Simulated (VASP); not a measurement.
# Mn in VASP: further runs

Runs on Mn. Level: LDA. Tasks: single point.

Everything below comes from runs of VASP 6.6.1. Logs are shortened: lines on timing, memory, paths and dates and some standing lists are left out, and cuts for length are marked.

## (1) The cell of the first run

The typed cell holds 2 atoms: a = 2.398 Å, b = 2.398 Å, c = 3.872 Å, α = 90.00°, β = 90.00°, γ = 120.00°.

This isn't the form of Mn at room conditions, which is a 58-atom cubic cell.

## (2) Single point, LDA, collinear spin, antiferromagnetic start (9.64 Å³/atom)

Input file INCAR:

```
PREC = Accurate
ENCUT = 520
EDIFF = 1E-7
ISMEAR = -1
SIGMA = 0.05
LREAL = F
LASPH = T
NELM = 150
ALGO = Normal
ISIF = 2
LWAVE = F
LCHARG = F
ISPIN = 2
MAGMOM = 3 -3
LORBIT = 11
LMAXMIX = 4
NBANDS = 24
```

Input file KPOINTS:

```
Automatic mesh
0
Gamma
  17 17 9
```

Input file POSCAR:

```
Mn
1.0
   -1.3247569034      1.6117764817      1.1815227691
    1.6117764817     -1.3247569034      1.1815227691
    2.6980682191      2.6980682191     -0.6558458857
Mn
2
Direct
    0.0416646786      0.9583353214      0.0000000000
    0.7083353214      0.2916646786      0.5000000000
```

Potentials or basis: VASP PAW LDA potentials, release 64 (Mn_pv).

On the command line:

```console
$ cat potpaw_LDA.64/Mn_pv/POTCAR > POTCAR
$ mpirun -np 1 vasp_std > vasp.out
```

OUTCAR:

```text
PREC = Accurate
   ENCUT = 520
   EDIFF = 1E-7
   ISMEAR = -1
   LREAL = F
   LASPH = T
   NELM = 150
   ISIF = 2
   ISPIN = 2
   LORBIT = 11

 ion  position               nearest neighbor table
   1  0.042  0.958  0.000-   2 2.38   2 2.38   2 2.38   2 2.38   2 2.38   2 2.38
   2  0.708  0.292  0.500-   1 2.38   1 2.38   1 2.38   1 2.38   1 2.38   1 2.38

  LATTYP: Found a base centered monoclinic cell.
 ALAT       =     2.3976539976
 B/A-ratio  =     1.7320619838
 C/A-ratio  =     1.6147446235
 COS(beta)  =    -0.0001073915

  Lattice vectors:

 A1 = (  -1.3247569034,   1.6117764817,   1.1815227691)
 A2 = (   1.6117764817,  -1.3247569034,   1.1815227691)
 A3 = (   2.6980682191,   2.6980682191,  -0.6558458857)

Analysis of symmetry for initial positions (statically):
=====================================================================
 Subroutine PRICEL returns:
 Original cell was already a primitive cell.

 Routine SETGRP: Setting up the symmetry group for a
 base centered monoclinic supercell.

 Subroutine GETGRP returns: Found  4 space group operations
 (whereof  2 operations were pure point group operations)
 out of a pool of  4 trial point group operations.

The static configuration has the point symmetry C_2 .
 The point group associated with its full space group is C_2h.

Analysis of symmetry for dynamics (positions and initial velocities):
=====================================================================
 Subroutine PRICEL returns:
 Original cell was already a primitive cell.

 Routine SETGRP: Setting up the symmetry group for a
 base centered monoclinic supercell.

 Subroutine GETGRP returns: Found  4 space group operations
 (whereof  2 operations were pure point group operations)
 out of a pool of  4 trial point group operations.

The dynamic configuration has the point symmetry C_2 .
 The point group associated with its full space group is C_2h.

Analysis of structural, dynamic, and magnetic symmetry:
=====================================================================
 Subroutine PRICEL returns:
 Original cell was already a primitive cell.

 Routine SETGRP: Setting up the symmetry group for a
 base centered monoclinic supercell.

 Subroutine GETGRP returns: Found  4 space group operations
 (whereof  2 operations were pure point group operations)
 out of a pool of  4 trial point group operations.

The overall configuration has the point symmetry C_2 .
 The point group associated with its full space group is C_2h.

 Subroutine INISYM returns: Found  4 space group operations
 (whereof  2 operations are pure point group operations),
 and found     1 'primitive' translations

----------------------------------------------------------------------------------------

                                     Primitive cell

  volume of cell :      19.2751

  direct lattice vectors                    reciprocal lattice vectors
    -1.324756903  1.611776482  1.181522769    -0.120310232  0.220227357  0.411046598
     1.611776482 -1.324756903  1.181522769     0.220227357 -0.120310232  0.411046598
     2.698068219  2.698068219 -0.655845886     0.180003200  0.180003200 -0.043726997

  length of vectors
     2.397665601  2.397665601  3.871598902     0.481595210  0.481595210  0.258291221

  position of ions in fractional coordinates (direct lattice)
     0.041664679  0.958335321  0.000000000
     0.708335321  0.291664679  0.500000000

  ion indices of the primitive-cell ions
   primitive index   ion index
                 1           1
                 2           2

----------------------------------------------------------------------------------------

 KPOINTS: Automatic mesh

Automatic generation of k-mesh.
 Grid dimensions read from file:
 generate k-points for:   17   17    9

 Generating k-lattice:

  Cartesian coordinates                     Fractional coordinates (reciprocal lattice)
    -0.007077072  0.012954550  0.024179212     0.058823529  0.000000000  0.000000000
     0.012954550 -0.007077072  0.024179212     0.000000000  0.058823529  0.000000000
     0.020000356  0.020000356 -0.004858555     0.000000000  0.000000000  0.111111111

  Length of vectors
     0.028329130  0.028329130  0.028699025

  Shift w.r.t. Gamma in fractional coordinates (k-lattice)
     0.000000000  0.000000000  0.000000000

 Subroutine IBZKPT returns following result:
 ===========================================

 Found    693 irreducible k-points:

 Following reciprocal coordinates:
            Coordinates               Weight
  0.000000  0.000000  0.000000      1.000000
  0.058824  0.000000 -0.000000      4.000000
  0.117647  0.000000  0.000000      4.000000
  0.176471  0.000000 -0.000000      4.000000
  0.235294  0.000000  0.000000      4.000000
  0.294118  0.000000 -0.000000      4.000000
[... 16 lines left out ...]
 -0.176471  0.058824  0.000000      4.000000
 -0.117647  0.058824  0.000000      4.000000
 [... further k-points ...]
   k-points           NKPTS =    693   k-points in BZ     NKDIM =    693   number of bands    NBANDS=     24
   number of dos      NEDOS =    301   number of ions     NIONS =      2
   total plane-waves  NPLWV =   9720
   dimension x,y,z NGX =    18 NGY =   18 NGZ =   30
   dimension x,y,z NGXF=    36 NGYF=   36 NGZF=   60
   ions per type =               2
   NGX,Y,Z   is equivalent  to a cutoff of  12.48, 12.48, 12.88 a.u.
   NGXF,Y,Z  is equivalent  to a cutoff of  24.96, 24.96, 25.76 a.u.
 SYSTEM =  unknown system
   PREC   = accura    normal or accurate (medium, high low for compatibility)
   ISTART =      0    job   : 0-new  1-cont  2-samecut
   ICHARG =      2    charge: 1-file 2-atom 10-const
   ISPIN  =      2    spin polarized calculation?
   LNONCOLLINEAR =      F non collinear calculations
   LSORBIT =      F    spin-orbit coupling
   LASPH  =      T    aspherical Exc in radial PAW
   ENCUT  =  520.0 eV  38.22 Ry    6.18 a.u.   4.46  4.46  7.20*2*pi/ulx,y,z
   NELM   =    150;   NELMIN=  2; NELMDL= -5     # of ELM steps
   EDIFF  = 0.1E-06   stopping-criterion for ELM
   LREAL  =      F    real-space projection
   EDIFFG = 0.1E-05   stopping-criterion for IOM
   NSW    =      0    number of steps for IOM
   IBRION =     -1    ionic relax: 0-MD 1-quasi-New 2-CG
   NFREE  =      0    steps in history (QN), initial steepest desc. (CG)
   ISIF   =      2    stress and relaxation
   ISYM   =      2    0-nonsym 1-usesym 2-fastsym
   POTIM  = 0.5000    time-step for ionic-motion
   TEBEG  =    0.0;   TEEND  =   0.0 temperature during run
   PSTRESS=    0.0 pullay stress
   NELECT =      26.0000    total number of electrons
   NUPDOWN=      -1.0000    fix difference up-down
   EMIN   =  10.00;   EMAX   =-10.00  energy-range for DOS
   EFERMI =   0.00;   METHOD = LEGACY
   ISMEAR =    -1;   SIGMA  =   0.05  broadening in eV -4-tet -1-fermi 0-gaus
   EFERMI_NEDOS =   21; number of points for ismear=-14 and -15
   IALGO  =     38    algorithm
   IMIX   =      4    mixing-type and parameters
     AMIX     =   0.40;   BMIX     =  1.00
     AMIX_MAG =   1.60;   BMIX_MAG =  1.00
  volume/ion in A,a.u.               =       9.64        65.04
  Fermi-wavevector in a.u.,A,eV,Ry     =   1.808841  3.418213 44.516970  3.271905
  Thomas-Fermi vector in A             =   2.867834
   LORBIT       =     11    0 simple, 1 ext, 2 COOP (PROOUT), +10 PAW based schemes
   GGA     = CA    functional components
   LHFCALC =     F    Hartree Fock is set to
   AEXX    =    0.0000 exact exchange contribution
   IVDW    =     0    specifies the selected vdW correction
   LEPSILON=     F    determine dielectric tensor
   LRPA    =     F    only Hartree local field effects (RPA)
 spin polarized calculation
  energy-cutoff  :      520.00
  volume of cell :       19.28
 maximum number of plane-waves:       543
 NGX is ok and might be reduce to    18
   NGX =  9   NGY =  9   NGZ = 15

 number of electron      25.9999990 magnetization       0.0000000

 number of electron      25.9999990 magnetization      -0.0000000

 Free energy of the ion-electron system (eV)
  ---------------------------------------------------
  ext. energy  EPLUGINS =         0.00000000
  ---------------------------------------------------
  free energy    TOTEN  =       -20.27421890 eV

  energy without entropy =      -20.25495734  energy(sigma->0) =      -20.26458812

 E-fermi :  11.7914     XC(G=0): -15.0468

 val. band max:       11.7896431017   @ k =  -0.0588  -0.1765   0.1111
 cond. band min:      11.7965511629   @ k =   0.0588   0.0588   0.1111
 fundamental gap:      0.0069080612
 Fermi energy:        11.7914211316

 spin component 1

 k-point     1 :       0.0000    0.0000    0.0000
  band No.  band energies     occupation
      1     -36.2879      1.00000
      2     -35.3197      1.00000
      3     -35.3197      1.00000
      4     -35.1691      1.00000
      5     -35.1691      1.00000
      6     -35.1492      1.00000
[... 16 lines left out ...]
     23      40.2840      0.00000
     24      40.2843      0.00000

 k-point     2 :       0.0588    0.0000   -0.0000
  band No.  band energies     occupation
      1     -36.2752      1.00000
      2     -35.3476      1.00000
      3     -35.3287      1.00000
      4     -35.1982      1.00000
      5     -35.1730      1.00000
      6     -35.1539      1.00000
[... 16 lines left out ...]
     23      38.7256      0.00000
     24      39.2781      0.00000

 k-point     3 :       0.1176    0.0000    0.0000
  band No.  band energies     occupation
      1     -36.2379      1.00000
      2     -35.4278      1.00000
      3     -35.3539      1.00000
      4     -35.2805      1.00000
      5     -35.1845      1.00000
      6     -35.1682      1.00000
[... 16 lines left out ...]
     23      37.1516      0.00000
     24      38.5966      0.00000
[... 514 lines left out ...]
 k-point    23 :      -0.1765    0.0588    0.0000
  band No.  band energies     occupation
      1     -36.2019      1.00000
      2     -35.4936      1.00000
      3     -35.4086      1.00000
      4     -35.3270      1.00000
      5     -35.2023      1.00000
      6     -35.1827      1.00000
[... 16 lines left out ...]
     23      37.1943      0.00000
     24      37.3066      0.00000

 k-point    24 :      -0.1176    0.0588    0.0000
  band No.  band energies     occupation
      1     -36.2501      1.00000
      2     -35.3983      1.00000
      3     -35.3517      1.00000
      4     -35.2489      1.00000
      5     -35.1831      1.00000
      6     -35.1634      1.00000
[... 16 lines left out ...]
     23      38.0972      0.00000
     24      38.6948      0.00000

 [... further k-points ...]

 spin component 2

 k-point     1 :       0.0000    0.0000    0.0000
  band No.  band energies     occupation
      1     -36.2879      1.00000
      2     -35.3197      1.00000
      3     -35.3197      1.00000
      4     -35.1691      1.00000
      5     -35.1691      1.00000
      6     -35.1492      1.00000
[... 16 lines left out ...]
     23      40.2840      0.00000
     24      40.2843      0.00000

 k-point     2 :       0.0588    0.0000   -0.0000
  band No.  band energies     occupation
      1     -36.2752      1.00000
      2     -35.3476      1.00000
      3     -35.3287      1.00000
      4     -35.1982      1.00000
      5     -35.1730      1.00000
      6     -35.1539      1.00000
[... 16 lines left out ...]
     23      38.7256      0.00000
     24      39.2781      0.00000

 k-point     3 :       0.1176    0.0000    0.0000
  band No.  band energies     occupation
      1     -36.2379      1.00000
      2     -35.4278      1.00000
      3     -35.3539      1.00000
      4     -35.2805      1.00000
      5     -35.1845      1.00000
      6     -35.1682      1.00000
[... 16 lines left out ...]
     23      37.1516      0.00000
     24      38.5966      0.00000
[... 514 lines left out ...]
 k-point    23 :      -0.1765    0.0588    0.0000
  band No.  band energies     occupation
      1     -36.2019      1.00000
      2     -35.4936      1.00000
      3     -35.4086      1.00000
      4     -35.3270      1.00000
      5     -35.2023      1.00000
      6     -35.1827      1.00000
[... 16 lines left out ...]
     23      37.1943      0.00000
     24      37.3066      0.00000

 k-point    24 :      -0.1176    0.0588    0.0000
  band No.  band energies     occupation
      1     -36.2501      1.00000
      2     -35.3983      1.00000
      3     -35.3517      1.00000
      4     -35.2489      1.00000
      5     -35.1831      1.00000
      6     -35.1634      1.00000
[... 16 lines left out ...]
     23      38.0972      0.00000
     24      38.6948      0.00000

 [... further k-points ...]

------------------------ aborting loop because EDIFF is reached ----------------------------------------

  FORCE on cell =-STRESS in cart. coord.  units (eV):
  Direction    XX          YY          ZZ          XY          YZ          ZX
  --------------------------------------------------------------------------------------
  -------------------------------------------------------------------------------------
  Total        1.8545048      1.8545048      1.8826262     -0.0319808      0.0089699      0.0089699
  in kB      154.1493620    154.1493620    156.4868571     -2.6582921      0.7455963      0.7455950
  external PRESSURE =     154.9285270 kB  Pullay stress =       0.0000000 kB

 VOLUME and BASIS-vectors are now :
 -----------------------------------------------------------------------------
  energy-cutoff  :      520.00
  volume of cell :       19.28
      direct lattice vectors                 reciprocal lattice vectors
    -1.324756903  1.611776482  1.181522769    -0.120310232  0.220227357  0.411046598
     1.611776482 -1.324756903  1.181522769     0.220227357 -0.120310232  0.411046598
     2.698068219  2.698068219 -0.655845886     0.180003200  0.180003200 -0.043726997

 POSITION                                       TOTAL-FORCE (eV/Angst)
 -----------------------------------------------------------------------------------
      1.48943     -1.20241      1.18152        -0.000017      0.000017     -0.000000
      0.88076      2.10433      0.85360         0.000017     -0.000017      0.000000
 -----------------------------------------------------------------------------------
    total drift:                               -0.000000     -0.000000      0.000000

  FREE ENERGIE OF THE ION-ELECTRON SYSTEM (eV)
  ---------------------------------------------------
  free  energy   TOTEN  =       -20.2742188992 eV

  energy  without entropy=      -20.2549573353  energy(sigma->0) =      -20.26458812

 total charge

# of ion       s       p       d       tot
------------------------------------------
    1        0.472   6.471   5.296  12.239
    2        0.472   6.471   5.296  12.239
--------------------------------------------------
tot          0.944  12.942  10.593  24.478

 magnetization (x)

# of ion       s       p       d       tot
------------------------------------------
    1        0.000   0.000   0.000   0.000
    2       -0.000  -0.000  -0.000  -0.000
--------------------------------------------------
tot          0.000   0.000   0.000   0.000
```

It took 4.6 min on 1 thread of Intel Xeon 6975P-C (Granite Rapids), shared host; peak memory 0.49 GiB.

What came out:

```
Free energy                                           : -20.2742 eV
Pressure                                              : 15.5 GPa
Band gap on the k mesh                                : zero (filled and empty bands overlap)
Net moment                                            : 0.00 μB per cell
Valence electrons inside the program's atomic spheres : Mn 12.24
```

Caveat: the cell stands under pressure.

## (3) Single point, LDA (8.84 Å³/atom)

This run uses another cell than the first one, of 8.84 Å³/atom.

Input file INCAR:

```
  PREC = Accurate
  ENCUT = 520
  EDIFF = 1E-6
  ISMEAR = -1
  SIGMA = 0.1
  LREAL = F
  LASPH = T
  NELM = 100
  ALGO = Normal
  ISIF = 2
  LWAVE = F
  LCHARG = T
  LELF = T
  LVHAR = T
  NBANDS = 20
```

Input file KPOINTS:

```
regular mesh
0
Gamma
  17 17 9
```

Input file POSCAR:

```
Mn
1.0
   -1.2878921944      1.5671914382      1.1487119112
    1.5671914382     -1.2878921944      1.1487119112
    2.6190831086      2.6190831086     -0.6371748348
Mn
2
Direct
    0.0416635149      0.9583364851      0.0000000000
    0.7083364851      0.2916635149      0.5000000000
```

Potentials or basis: VASP PAW LDA potentials, release 64 (Mn_pv).

On the command line:

```console
$ cat potpaw_LDA.64/Mn_pv/POTCAR > POTCAR
$ mpirun -np 1 vasp_std > vasp.out
```

Run time: 6.4 min. Hardware: 1 thread of Intel Xeon 8259CL, shared host; peak memory 0.29 GiB.

It converged, with:

* Free energy: -19.9572 eV
* Pressure: 56.9 GPa
* Band gap on the k mesh: zero (bands 13 and 14 overlap by 2.60 eV)

Levels at points of the mesh, in eV from the Fermi level:
| k point | band 9 | band 10 | band 11 | band 12 | band 13 | band 14 | band 15 | band 16 | band 17 | band 18 |
| --- | --- | --- | --- | --- | --- | --- | --- | --- | --- | --- |
| (0.00, 0.00, 0.00) | -1.32 | -1.32 | -1.29 | -0.67 | -0.67 | -0.01 | -0.01 | 1.33 | 2.09 | 2.09 |

Caveat: the cell stands under pressure; the run has no spin polarisation. Spin polarisation is off, so any magnetic state and its effect on volume and gap are missing.

[end of part 1 of 2]
